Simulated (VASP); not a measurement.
Write the native input for VASP 6.6.1 that does the following.

```yaml
Task: single point
Functional: PBE
Dispersion: D3(BJ)
Potentials_or_basis: VASP PAW PBE potentials, release 64 (C, Cl, H)
Cutoff: 520 eV
k_mesh: 1 × 1 × 1
Occupations: fermi-dirac, width 0.05 eV
Spin: no spin polarisation
Dipole_correction: no
Further_INCAR_settings: LREAL = Auto; ALGO = Normal; EDIFF = 1e-06; NBANDS = 82
```

The structure of H3CCl lies in POSCAR:

```
H3CCl
1.0
    9.0287150000      0.0000000000      0.0000000000
    0.0000000000      9.0287150000      0.0000000000
    0.0000000000      0.0000000000      9.0287150000
C Cl H
8 8 24
Direct
    0.3924367975      0.7064238931      0.7398173494
    0.5508535822      0.2261783654      0.5006803294
    0.0344345790      0.0160820227     -0.0033338077
    0.5004920412      0.0739197106      0.1340943866
    0.9996992928      0.0260169913      0.5185677032
   -0.0746285601      0.5902722591      0.4458884791
    0.5731048106      0.6408885428      0.1673992368
    0.9918687211      0.4994398428      0.8897390160
    0.2236087860      0.8018638311      0.7147417988
    0.6074286319      0.3799322495      0.6103415602
   -0.0320532878      0.1710320904      0.0863688797
    0.4440609766     -0.0011075773     -0.0379123718
    0.8443172700     -0.0119286078      0.6278966608
   -0.0698549018      0.4699893617      0.2961883280
    0.4653596885      0.7025916756      0.3169000240
    1.1557015589      0.3918608573      0.8665574226
    0.4443157193      0.6846267714      0.6349740799
    0.4664672658      0.7657678861      0.8092735234
    0.3743722113      0.6026882009      0.8012657394
    0.5502887177      0.1328206727      0.5772028467
    0.4398411070      0.2573234397      0.4569753282
    0.6351402165      0.1991202513      0.4109333388
    0.1397208794      0.0447461239     -0.0428743182
    0.0349772919     -0.0767218812      0.0793357637
   -0.0470720363     -0.0111643794     -0.1013987040
    0.5994319236      0.1506748192      0.1113225968
    0.4054065279      0.1142466010      0.1860951420
    0.5403537491     -0.0194601336      0.2027531050
    0.9791980365      0.1380152104      0.4820176515
    1.0978860225      0.0160820227      0.5811901251
    0.9897532484     -0.0427857120      0.4210565955
   -0.0950744375      0.5256008192      0.5477523656
    0.0283318280      0.6576240362      0.4482586946
   -0.1755067028      0.6523962712      0.4541620818
    0.4937911984      0.5651302539      0.1162070128
    0.5744117518      0.7310010339      0.0830904509
    0.6820128889      0.5904826988      0.2039935916
    0.9986581701      0.6116595772      0.8419027514
    0.8998844243      0.4382572714      0.8436970267
    0.9807597205      0.5194205377      1.0098336253
```

One way to write it, as run:

INCAR

```
ALGO = Normal
EDIFF = 1E-6
ENCUT = 520
GGA = PE
GGA_COMPAT = False
ISIF = 2
ISMEAR = -1
IVDW = 12
LASPH = True
LCHARG = False
LREAL = Auto
LWAVE = False
NBANDS = 82
NELM = 120
PREC = Accurate
SIGMA = 0.05
```

KPOINTS

```
k-points
0
Gamma
  1 1 1
```

Potentials or basis: VASP PAW PBE potentials, release 64 (C, Cl, H).

Run with:

```console
$ cat potpaw_PBE.64/C/POTCAR potpaw_PBE.64/Cl/POTCAR potpaw_PBE.64/H/POTCAR > POTCAR
$ mpirun -np 1 vasp_gam > vasp.out
```

It gave:

* Pressure: 0.5 GPa
* Largest force: 3.339 eV/Å
* Band gap on the k mesh: 5.08 eV
* Dispersion energy per atom: -0.042 eV

Caveat: the k points lie up to 0.70 Å⁻¹ apart; the atoms stand as in a frame of molecular dynamics.

Run time: 3.6 min on 1 thread of Intel Xeon 8481C, with other jobs on the host, peak memory 0.66 GiB.
